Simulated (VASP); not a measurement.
Input of a VASP 6.6.1 run:

The input INCAR:

```
PREC = Accurate ; ENCUT = 520
EDIFF = 1E-6 ; ISMEAR = -1
SIGMA = 0.1 ; LREAL = F
LASPH = T ; NELM = 100
ALGO = Normal ; ISIF = 2
LWAVE = F ; LCHARG = T
LELF = T ; LVHAR = T
NBANDS = 22
```

KPOINTS

```
regular mesh
0
Gamma
  11 11 3
```

POSCAR

```
Na
1.0
    3.7191553576      0.0000000000      0.0000000000
   -1.8595776788      3.2208830203      0.0000000000
    0.0000000000      0.0000000000     12.0730626190
Na
4
Direct
    0.0000000000      0.0000000000      0.0000000000
    0.0000000000      0.0000000000      0.5000000000
    0.3333333333      0.6666666667      0.2500000000
    0.6666666667      0.3333333333      0.7500000000
```

Potentials or basis: VASP PAW LDA potentials, release 64 (Na_pv).

Run with:

```console
$ cat potpaw_LDA.64/Na_pv/POTCAR > POTCAR
$ mpirun -np 1 vasp_std > vasp.out
```

Problem. What does it give for the pressure?

Solution. -0.6 GPa.

Problem. Predict the band gap on the k mesh.

Solution. Zero (bands 14 and 15 overlap by 3.45 eV).

Stress tensor (GPa, compression positive):
```
-0.67  0.00  0.00
 0.00 -0.67  0.00
 0.00  0.00 -0.45
```

Run time: the LDA single point behind this (4 atoms in its input) took 95 s of wall time on one MPI rank of Intel Xeon 8259CL. The host was shared, so the time is rough.
